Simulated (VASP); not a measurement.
Crystal: Si2Ge.

```xyz
6
Lattice="4.9472 0.0000 0.0000 0.0000 4.9472 0.0000 0.0000 0.0000 4.3769" Properties=species:S:1:pos:R:3 pbc="T T T"
Si    3.3870    3.3870    2.1885
Si    1.5602    1.5602    2.1885
Si    1.5602    3.3870    2.1885
Si    3.3870    1.5602    2.1885
Ge    0.0000    0.0000    3.2427
Ge    0.0000    0.0000    1.1342
```

The cell was generated, and may not be a known phase.

| Quantity | Value |
| --- | --- |
| Program | VASP 6.6.1 |
| Task | relaxation of cell and atoms |
| Functional | PBE |
| Potentials or basis | VASP PAW PBE potentials, release 64 (Si, Ge_d) |
| Cutoff | 500 eV |
| k mesh | 3 × 3 × 4 |
| Occupations | gaussian, width 0.2 eV |
| Spin | no spin polarisation |

At the start: pressure 63.4 GPa; volume 17.85 Å³/atom.

How do energy, volume and symmetry change on relaxing?

Over 21 steps the energy falls by 2029.6 meV/atom and the volume is 26.15 Å³/atom (+46.5 %); space group P4/mmm (No. 123, to 0.1 Å) before and after.

Step by step:
| step | energy change (eV) | largest force (eV/Å) | pressure (GPa) | volume (Å³) |
| --- | --- | --- | --- | --- |
| 1 | 0.0000 | 16.2508 | 63.40 | 107.12 |
| 2 | -7.9860 | 7.4856 | -1.41 | 256.63 |
| 3 | -8.2034 | 6.9698 | -0.98 | 246.33 |
| 4 | -8.3448 | 6.5709 | -0.67 | 238.48 |
| 5 | -8.8419 | 4.2557 | 1.29 | 197.45 |
| 6 | -9.5177 | 1.8564 | 5.75 | 147.84 |
| 7 | -9.5401 | 1.8380 | 15.17 | 126.42 |
| 8 | -9.6182 | 2.1046 | 8.24 | 140.02 |
| 9 | -9.6517 | 2.1709 | 10.09 | 135.11 |
| 10 | -11.3476 | 0.9710 | -3.94 | 165.67 |
| 11 | -11.3538 | 0.8882 | -3.52 | 163.73 |
| 12 | -11.8169 | 0.2652 | -0.46 | 155.56 |
| 13 | -11.8352 | 0.4342 | 0.62 | 153.85 |
| 14 | -11.8371 | 0.5672 | 1.15 | 153.11 |
| 15 | -11.9992 | 0.6092 | 0.68 | 155.02 |
| 16 | -12.1075 | 0.7961 | -1.19 | 160.11 |
| 17 | -12.1541 | 0.3526 | -0.66 | 158.12 |
| 18 | -12.1569 | 0.4187 | -0.76 | 158.44 |
| 19 | -12.1649 | 0.2359 | 0.54 | 155.96 |
| 20 | -12.1755 | 0.1622 | -0.06 | 157.01 |
| 21 | -12.1775 | 0.0198 | 0.00 | 156.92 |

Final structure:
```
Si Ge
1.0
     5.11371    0.00000    0.00000
     0.00000    5.11371    0.00000
     0.00000    0.00000    6.00079
Si Ge
4 2
Direct
  0.73149 0.73149 0.50000
  0.26851 0.26851 0.50000
  0.26851 0.73149 0.50000
  0.73149 0.26851 0.50000
  0.00000 0.00000 0.77432
  0.00000 0.00000 0.22568
```

Caveat: the k points lie up to 0.41 Å⁻¹ apart in the final cell, too coarse for converged energies and pressures of a metal; the volume moved by over 15 % at a fixed basis, so the end points are rough.

Cost: the PBE cell relaxation behind this (6 atoms in its input) needed 7.5 min of wall time on one MPI rank of Intel Xeon 8481C. Launch command: `mpirun -np 1 vasp_std > vasp.out`. The host was shared with other jobs, which can slow a run.
